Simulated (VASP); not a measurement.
# SnO2 (Pnnm) in VASP: relaxation of the atoms with LDA

Aim: the relaxation of the atoms of SnO2 with LDA.

Program: VASP 6.6.1. These are calculated values, not measurements. Logs are shortened: lines on timing, memory, paths and dates and some standing lists are left out, and cuts for length are marked.

**1. The cell of the first run**

The structure is orthorhombic, space group Pnnm (No. 58). The conventional cell has a = 4.278 Å, b = 4.544 Å, c = 3.070 Å, α = 90.00°, β = 90.00°, γ = 90.00°. Within 2.5 Å of Sn (site symmetry 2/m) lie 6 O at 1.91 to 1.95 Å. Within 2.5 Å of O (site symmetry m) lie 3 Sn at 1.91 to 1.95 Å and 1 O at 2.42 Å.

**2. Relaxation of the atoms, LDA (9.95 Å³/atom)**

The input, INCAR:

```
ALGO = Normal
EDIFF = 1E-6
EDIFFG = -0.01
ENCUT = 520
IBRION = 2
ISIF = 2
ISMEAR = 0
KPAR = 2
LASPH = True
LCHARG = False
LREAL = False
LWAVE = False
NELM = 80
NSW = 50
PREC = Accurate
SIGMA = 0.05
```

The input, KPOINTS:

```
k-points
0
Gamma
  6 6 10
```

The input, POSCAR:

```
SnO2
1.0
    4.2781297468      0.0000000000      0.0000000000
    0.0000000000      4.5444329708      0.0000000000
    0.0000000000      0.0000000000      3.0697974045
Sn O
2 4
Direct
    0.5000000000      0.5000000000      0.5000000000
    0.0000000000      0.0000000000      0.0000000000
    0.3059920358      0.3061675029      0.0000000000
    0.8059920358      0.1938324971      0.5000000000
    0.1940079642      0.8061675029      0.5000000000
    0.6940079642      0.6938324971      0.0000000000
```

Potentials or basis: VASP PAW LDA potentials, release 64 (Sn_d, O).

Started as:

```console
cat potpaw_LDA.64/Sn_d/POTCAR potpaw_LDA.64/O/POTCAR > POTCAR
mpirun -np 2 vasp_std > vasp.out
```

OUTCAR:

```text
EDIFF = 1E-6
   EDIFFG = -0.01
   ENCUT = 520
   IBRION = 2
   ISIF = 2
   ISMEAR = 0
   LASPH = True
   LREAL = False
   NELM = 80
   NSW = 50
   PREC = Accurate

 ion  position               nearest neighbor table
   1  0.500  0.500  0.500-   4 1.91   5 1.91   3 1.95   6 1.95   3 1.95   6 1.95   2 3.48   2 3.48
                             2 3.48   2 3.48   2 3.48   2 3.48   2 3.48   2 3.48
   2  0.000  0.000  0.000-   3 1.91   6 1.91   5 1.95   4 1.95   4 1.95   5 1.95   1 3.48   1 3.48
                             1 3.48   1 3.48   1 3.48   1 3.48   1 3.48   1 3.48
   3  0.306  0.306  0.000-   2 1.91   1 1.95   1 1.95
   4  0.806  0.194  0.500-   1 1.91   2 1.95   2 1.95
   5  0.194  0.806  0.500-   1 1.91   2 1.95   2 1.95
   6  0.694  0.694  0.000-   2 1.91   1 1.95   1 1.95

  LATTYP: Found a simple orthorhombic cell.
 ALAT       =     3.0697974045
 B/A-ratio  =     1.3936195726
 C/A-ratio  =     1.4803690185

  Lattice vectors:

 A1 = (   0.0000000000,   0.0000000000,   3.0697974045)
 A2 = (   4.2781297468,   0.0000000000,   0.0000000000)
 A3 = (   0.0000000000,   4.5444329708,   0.0000000000)

Analysis of symmetry for initial positions (statically):
=====================================================================
 Subroutine PRICEL returns:
 Original cell was already a primitive cell.

 Routine SETGRP: Setting up the symmetry group for a
 simple orthorhombic supercell.

 Subroutine GETGRP returns: Found  8 space group operations
 (whereof  4 operations were pure point group operations)
 out of a pool of  8 trial point group operations.

The static configuration has the point symmetry C_2h.
 The point group associated with its full space group is D_2h.

Analysis of symmetry for dynamics (positions and initial velocities):
=====================================================================
 Subroutine PRICEL returns:
 Original cell was already a primitive cell.

 Routine SETGRP: Setting up the symmetry group for a
 simple orthorhombic supercell.

 Subroutine GETGRP returns: Found  8 space group operations
 (whereof  4 operations were pure point group operations)
 out of a pool of  8 trial point group operations.

The dynamic configuration has the point symmetry C_2h.
 The point group associated with its full space group is D_2h.

 Subroutine INISYM returns: Found  8 space group operations
 (whereof  4 operations are pure point group operations),
 and found     1 'primitive' translations

----------------------------------------------------------------------------------------

                                     Primitive cell

  volume of cell :      59.6820

  direct lattice vectors                    reciprocal lattice vectors
     4.278129747  0.000000000  0.000000000     0.233747001  0.000000000  0.000000000
     0.000000000  4.544432971  0.000000000     0.000000000  0.220049455  0.000000000
     0.000000000  0.000000000  3.069797405     0.000000000  0.000000000  0.325754396

  length of vectors
     4.278129747  4.544432971  3.069797405     0.233747001  0.220049455  0.325754396

  position of ions in fractional coordinates (direct lattice)
     0.500000000  0.500000000  0.500000000
     0.000000000  0.000000000  0.000000000
     0.305992036  0.306167503  0.000000000
     0.805992036  0.193832497  0.500000000
     0.194007964  0.806167503  0.500000000
     0.694007964  0.693832497  0.000000000

  ion indices of the primitive-cell ions
   primitive index   ion index
                 1           1
                 2           2
                 3           3
                 4           4
                 5           5
                 6           6

----------------------------------------------------------------------------------------

 KPOINTS: k-points

Automatic generation of k-mesh.
 Grid dimensions read from file:
 generate k-points for:    6    6   10

 Generating k-lattice:

  Cartesian coordinates                     Fractional coordinates (reciprocal lattice)
     0.038957834  0.000000000  0.000000000     0.166666667  0.000000000  0.000000000
     0.000000000  0.036674909  0.000000000     0.000000000  0.166666667  0.000000000
     0.000000000  0.000000000  0.032575440     0.000000000  0.000000000  0.100000000

  Length of vectors
     0.038957834  0.036674909  0.032575440

  Shift w.r.t. Gamma in fractional coordinates (k-lattice)
     0.000000000  0.000000000  0.000000000

 Subroutine IBZKPT returns following result:
 ===========================================

 Found     96 irreducible k-points:

 Following reciprocal coordinates:
            Coordinates               Weight
  0.000000  0.000000  0.000000      1.000000
  0.166667  0.000000  0.000000      2.000000
  0.333333  0.000000  0.000000      2.000000
  0.500000  0.000000  0.000000      1.000000
  0.000000  0.166667  0.000000      2.000000
  0.166667  0.166667  0.000000      4.000000
[... 16 lines left out ...]
  0.333333  0.166667  0.100000      8.000000
  0.500000  0.166667  0.100000      4.000000
 [... further k-points ...]
   k-points           NKPTS =     96   k-points in BZ     NKDIM =     96   number of bands    NBANDS=     31
   number of dos      NEDOS =    301   number of ions     NIONS =      6
   total plane-waves  NPLWV =  27648
   dimension x,y,z NGX =    32 NGY =   36 NGZ =   24
   dimension x,y,z NGXF=    64 NGYF=   72 NGZF=   48
   ions per type =               2   4
   NGX,Y,Z   is equivalent  to a cutoff of  12.44, 13.17, 13.00 a.u.
   NGXF,Y,Z  is equivalent  to a cutoff of  24.87, 26.34, 25.99 a.u.
 SYSTEM =  unknown system
   PREC   = accura    normal or accurate (medium, high low for compatibility)
   ISTART =      0    job   : 0-new  1-cont  2-samecut
   ICHARG =      2    charge: 1-file 2-atom 10-const
   ISPIN  =      1    spin polarized calculation?
   LNONCOLLINEAR =      F non collinear calculations
   LSORBIT =      F    spin-orbit coupling
   LASPH  =      T    aspherical Exc in radial PAW
   ENCUT  =  520.0 eV  38.22 Ry    6.18 a.u.   7.95  8.45  5.71*2*pi/ulx,y,z
   NELM   =     80;   NELMIN=  2; NELMDL= -5     # of ELM steps
   EDIFF  = 0.1E-05   stopping-criterion for ELM
   LREAL  =      F    real-space projection
   EDIFFG = -.1E-01   stopping-criterion for IOM
   NSW    =     50    number of steps for IOM
   IBRION =      2    ionic relax: 0-MD 1-quasi-New 2-CG
   NFREE  =      1    steps in history (QN), initial steepest desc. (CG)
   ISIF   =      2    stress and relaxation
   ISYM   =      2    0-nonsym 1-usesym 2-fastsym
   POTIM  = 0.5000    time-step for ionic-motion
   TEBEG  =    0.0;   TEEND  =   0.0 temperature during run
   PSTRESS=    0.0 pullay stress
   NELECT =      52.0000    total number of electrons
   NUPDOWN=      -1.0000    fix difference up-down
   EMIN   =  10.00;   EMAX   =-10.00  energy-range for DOS
   EFERMI =   0.00;   METHOD = LEGACY
   ISMEAR =     0;   SIGMA  =   0.05  broadening in eV -4-tet -1-fermi 0-gaus
   EFERMI_NEDOS =   21; number of points for ismear=-14 and -15
   IALGO  =     38    algorithm
   IMIX   =      4    mixing-type and parameters
     AMIX     =   0.40;   BMIX     =  1.00
     AMIX_MAG =   1.60;   BMIX_MAG =  1.00
  volume/ion in A,a.u.               =       9.95        67.13
  Fermi-wavevector in a.u.,A,eV,Ry     =   1.563609  2.954793 33.264517  2.444873
  Thomas-Fermi vector in A             =   2.666355
   LORBIT       =      0    0 simple, 1 ext, 2 COOP (PROOUT), +10 PAW based schemes
   GGA     = CA    functional components
   LHFCALC =     F    Hartree Fock is set to
   AEXX    =    0.0000 exact exchange contribution
   IVDW    =     0    specifies the selected vdW correction
   LEPSILON=     F    determine dielectric tensor
   LRPA    =     F    only Hartree local field effects (RPA)
 conjugate gradient relaxation of ions
 non-spin polarized calculation
 Gauss-broadening in eV      SIGMA  =   0.05
  energy-cutoff  :      520.00
  volume of cell :       59.68
 maximum number of plane-waves:      1628
 NGX is ok and might be reduce to    32

--------------------------------------- Ionic step        1  -------------------------------------------

 number of electron      52.0000056 magnetization

 Free energy of the ion-electron system (eV)
  ---------------------------------------------------
  ext. energy  EPLUGINS =         0.00000000
  ---------------------------------------------------
  free energy    TOTEN  =       -40.47687207 eV

  energy without entropy =      -40.47687207  energy(sigma->0) =      -40.47687207

------------------------ aborting loop because EDIFF is reached ----------------------------------------

  FORCE on cell =-STRESS in cart. coord.  units (eV):
  Direction    XX          YY          ZZ          XY          YZ          ZX
  --------------------------------------------------------------------------------------
  -------------------------------------------------------------------------------------
  Total       20.9601415     20.2956376     22.5579908      0.0000000      0.0000000      0.0000000
  in kB      562.6799286    544.8411648    605.5745698      0.0000000      0.0000000      0.0000000
  external PRESSURE =     571.0318877 kB  Pullay stress =       0.0000000 kB
[... 101 lines left out ...]
  FREE ENERGIE OF THE ION-ELECTRON SYSTEM (eV)
  ---------------------------------------------------
  free  energy   TOTEN  =       -40.4807835291 eV

  energy  without entropy=      -40.4807835291  energy(sigma->0) =      -40.48078353

[... ionic steps 4 to 20 ...]

--------------------------------------- Ionic step       21  -------------------------------------------

 number of electron      52.0000013 magnetization

------------------------ aborting loop because EDIFF is reached ----------------------------------------

  FORCE on cell =-STRESS in cart. coord.  units (eV):
  Direction    XX          YY          ZZ          XY          YZ          ZX
  --------------------------------------------------------------------------------------
  -------------------------------------------------------------------------------------
  Total       17.6555845     16.9409427     16.9270653     -0.0000000      0.0000000      0.0000000
  in kB      473.9683203    454.7835930    454.4110492     -0.0000000      0.0000000      0.0000000
  external PRESSURE =     461.0543208 kB  Pullay stress =       0.0000000 kB
[... 65 lines left out ...]
  energy  without entropy=      -40.7692383105  energy(sigma->0) =      -40.76923831

--------------------------------------- Ionic step       23  -------------------------------------------

 number of electron      52.0000013 magnetization

 Free energy of the ion-electron system (eV)
  ---------------------------------------------------
  ext. energy  EPLUGINS =         0.00000000
  ---------------------------------------------------
  free energy    TOTEN  =       -40.76924457 eV

  energy without entropy =      -40.76924457  energy(sigma->0) =      -40.76924457

 E-fermi :   8.2084     XC(G=0): -12.8470

 val. band max:        7.9542468217   @ k =   0.0000   0.0000   0.2000
 cond. band min:      11.2469127873   @ k =   0.0000   0.0000   0.0000
 fundamental gap:      3.2926659656
 Fermi energy:         8.2083515395

 k-point     1 :       0.0000    0.0000    0.0000
  band No.  band energies     occupation
      1     -13.1235      2.00000
      2     -12.2012      2.00000
      3     -11.5768      2.00000
      4     -11.4377      2.00000
      5     -11.4189      2.00000
      6     -11.3849      2.00000
[... 805 lines left out ...]
     30      15.6291      0.00000
     31      20.4465      0.00000

 [... further k-points ...]

------------------------ aborting loop because EDIFF is reached ----------------------------------------

  FORCE on cell =-STRESS in cart. coord.  units (eV):
  Direction    XX          YY          ZZ          XY          YZ          ZX
  --------------------------------------------------------------------------------------
  -------------------------------------------------------------------------------------
  Total       17.6660398     16.9217908     16.9542560     -0.0000000      0.0000000      0.0000000
  in kB      474.2489950    454.2694546    455.1409897     -0.0000000      0.0000000      0.0000000
  external PRESSURE =     461.2198131 kB  Pullay stress =       0.0000000 kB
[... 21 lines left out ...]
  FREE ENERGIE OF THE ION-ELECTRON SYSTEM (eV)
  ---------------------------------------------------
  free  energy   TOTEN  =       -40.7692445749 eV

  energy  without entropy=      -40.7692445749  energy(sigma->0) =      -40.76924457

 reached required accuracy - stopping structural energy minimisation
```

Wall time 5.3 min (2 MPI ranks of Intel Xeon 6975P-C (Granite Rapids), shared host); peak memory 0.23 GiB.

Results:

```yaml
Free_energy: -40.7692 eV
Energy_gained_by_relaxing: 48.7 meV/atom
Ionic_steps: 23
Pressure_after_relaxing: 46.1 GPa
Band_gap_on_the_k_mesh: 3.29 eV (least direct gap 3.37 eV)
```

The path:
| step | energy change (eV) | largest force (eV/Å) | pressure (GPa) |
| --- | --- | --- | --- |
| 1 | 0.0000 | 0.2837 | 57.10 |
| 2 | -0.0001 | 0.3010 | 56.84 |
| 3 | -0.0039 | 0.0573 | 56.96 |
| 4 | -0.0045 | 0.0635 | 56.96 |
| 5 | -0.0067 | 0.0810 | 56.94 |
| 6 | -0.0126 | 0.1166 | 56.83 |
| 7 | -0.0307 | 0.1876 | 56.48 |
| 8 | -0.0880 | 0.3040 | 55.13 |
| 9 | -0.2342 | 0.4054 | 50.28 |
| 10 | 0.1803 | 1.9749 | 38.26 |
| 11 | -0.2624 | 0.4199 | 48.58 |
| 12 | -0.2746 | 0.5405 | 45.34 |
| 13 | -0.2782 | 0.4735 | 46.54 |
| 14 | -0.2783 | 0.4888 | 46.21 |
| 15 | -0.2893 | 0.2178 | 46.33 |
| 16 | -0.2920 | 0.0300 | 46.46 |
| 17 | -0.2920 | 0.0305 | 46.45 |
| 18 | -0.2920 | 0.0290 | 46.41 |
| 19 | -0.2922 | 0.0214 | 46.32 |
| 20 | -0.2924 | 0.0107 | 46.16 |
| 21 | -0.2924 | 0.0103 | 46.11 |
| 22 | -0.2924 | 0.0106 | 46.13 |
| 23 | -0.2924 | 0.0004 | 46.12 |

Final structure:
```xyz
6
Lattice="4.2781 0.0000 0.0000 0.0000 4.5444 0.0000 0.0000 0.0000 3.0698" Properties=species:S:1:pos:R:3 pbc="T T T"
Sn    2.1391    2.2722    1.5349
Sn    0.0000    0.0000    0.0000
O     1.0769    1.6165    0.0000
O     3.2159    0.6557    1.5349
O     1.0622    3.8887    1.5349
O     3.2012    2.9279    0.0000
```

Levels at points of the mesh, in eV from the valence-band top:
| k point | band 23 | band 24 | band 25 | band 26 | band 27 | band 28 | band 29 | band 30 |
| --- | --- | --- | --- | --- | --- | --- | --- | --- |
| (0.00, 0.00, 0.00) | -0.69 | -0.31 | -0.30 | -0.08 | 3.29 | 7.03 | 7.04 | 7.63 |
| (0.50, 0.00, 0.00) | -0.91 | -0.91 | -0.06 | -0.06 | 5.78 | 5.78 | 6.99 | 6.99 |
| (0.00, 0.50, 0.00) | -0.74 | -0.74 | -0.20 | -0.20 | 6.44 | 6.44 | 8.73 | 8.73 |
| (0.50, 0.50, 0.00) | -1.05 | -1.05 | -0.15 | -0.15 | 6.85 | 6.85 | 8.04 | 8.04 |
| (0.00, 0.00, 0.50) | -1.89 | -1.89 | -0.46 | -0.46 | 7.97 | 7.97 | 10.91 | 10.91 |
| (0.50, 0.00, 0.50) | -0.44 | -0.44 | -0.43 | -0.43 | 8.44 | 8.44 | 9.90 | 9.90 |
| (0.00, 0.50, 0.50) | -0.68 | -0.68 | 0.00 | 0.00 | 8.13 | 8.13 | 9.06 | 9.06 |
| (0.50, 0.50, 0.50) | -1.12 | -1.12 | -0.30 | -0.30 | 6.74 | 6.74 | 9.74 | 9.74 |

Caveat: spin-orbit coupling is left out, which moves the levels of the heavy elements. A k mesh can miss the band edges.
